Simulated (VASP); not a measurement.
## HfB: vibrations by perturbation theory with PBE

The system is HfB.

```
CELL_PARAMETERS angstrom
0.00000 2.41809 2.41809
2.41809 0.00000 2.41809
2.41809 2.41809 0.00000
ATOMIC_POSITIONS crystal
Hf 0.50000 0.50000 0.50000
B 0.00000 0.00000 0.00000
```

```yaml
Program: VASP 6.6.1
Task: vibrations by perturbation theory
Functional: PBE
Potentials_or_basis: VASP PAW PBE potentials, release 64 (Hf_pv, B)
Cutoff: 520 eV
k_mesh: 16 × 16 × 16
Occupations: fermi-dirac, width 0.15 eV
Spin: no spin polarisation
Dipole_correction: no
Further_INCAR_settings: ALGO = Normal; EDIFF = 1e-08; NBANDS = 14; IBRION = 8; NSW = 1
```

* Highest phonon frequency at Γ: 453 cm⁻¹

Phonon frequencies in cm⁻¹ (negative: imaginary):
| q point | frequencies |
| --- | --- |
| (0.000, 0.000, 0.000) | 0 0 0 453 453 453 |

It took 7 min on 1 thread of AMD EPYC 7R13 Processor (Zen 3) (shared host), peak memory 0.38 GiB.
